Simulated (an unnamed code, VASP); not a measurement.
**In3Se in VASP and in the unnamed code**

```
In Se
1.0
     4.80376    0.00000    0.00000
     0.00000    4.80376    0.00000
     0.00000    0.00000    4.80376
In Se
3 1
Direct
  0.00000 0.50000 0.50000
  0.50000 0.00000 0.50000
  0.50000 0.50000 0.00000
  0.00000 0.00000 0.00000
```

Alike in both runs: task single point; functional PBEsol; k mesh 10 × 10 × 10; occupations gaussian, width 0.1 eV; non-collinear spin, spin-orbit coupling.

|  | VASP | unnamed code |
| --- | --- | --- |
| version | VASP 6.6.1 | unnamed code |
| potentials or method | VASP PAW PBE potentials, release 64 (In_d, Se) | plane waves, PAW |
| plane-wave cutoff (eV) | 520 | 420 |
| valence electrons in the cell | 45 | 55 |

|  | VASP | unnamed code | unnamed code less VASP |
| --- | --- | --- | --- |
| pressure (GPa) | -3.0 | -3.0 | -0.02 |

VASP's potentials were made for PBE, not for PBEsol. The functional is the same, so the differences come from potentials, cutoffs and numerics. VASP's potentials hold 45 valence electrons a cell and the unnamed code's 55, so a difference there can come from the potentials and not from the codes.

Cost of the runs:

- unnamed code: 189 s of wall time on 1 thread of an Intel Xeon at 2.5 GHz (Skylake/Cascade Lake), started by `dft run input.yaml --threads 1 --pin off --max-ram 2560MiB --backend cpu --events-out ev --progress --plain --runs-dir out`.

Each time is that of a single run on a shared host, so it is rough. A time includes anything else that the run computed. The unnamed code was a development build.
